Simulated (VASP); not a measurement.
Input of a VASP 6.6.1 run:

Contents of INCAR:

```
SYSTEM = YN
ALGO = Normal
EDIFF = 1E-6
ENCUT = 600
GGA = PE
GGA_COMPAT = .False.
ISIF = 2
ISMEAR = 0
LASPH = .True.
LCHARG = .True.
LMAXMIX = 4
LORBIT = 11
LORBMOM = .True.
LREAL = .False.
LSORBIT = .True.
LVHAR = .True.
LWAVE = .False.
MAGMOM = 0 0 0 0 0 0
NBANDS = 28
NELM = 200
PREC = Accurate
SIGMA = 0.01
```

The input KPOINTS:

```
k-points
0
Gamma
  6 6 6
  0 0 0
```

The input POSCAR:

```
YN
1.0
    0.0000000000      2.6337218759      2.6337218759
    2.6337218759      0.0000000000      2.6337218759
    2.6337218759      2.6337218759      0.0000000000
Y N
1 1
Direct
    0.0000000000      0.0000000000      0.0000000000
    0.2500000000      0.2500000000      0.2500000000
```

Potentials or basis: VASP PAW PBE potentials, release 64 (Y_sv, N).

Run with:

```bash
$ cat potpaw_PBE.64/Y_sv/POTCAR potpaw_PBE.64/N/POTCAR > POTCAR
$ mpirun -np 1 vasp_ncl > vasp.out
```

Q: Estimate the net moment.

A: 0.00 μB per cell.

Q: Estimate the pressure.

A: 0.5 GPa.

Moments on the atoms (μB; x, y, z):
```
Y   0.00 0.00 0.00
N   0.00 0.00 0.00
```

Caveat: the structure was generated, so it needn't be the stable form of YN.

The PBE single point with spin-orbit coupling behind this (2 atoms in its input) took 2.8 min of wall time on one MPI rank of AMD EPYC 7R13. The host was shared, so the time is rough.
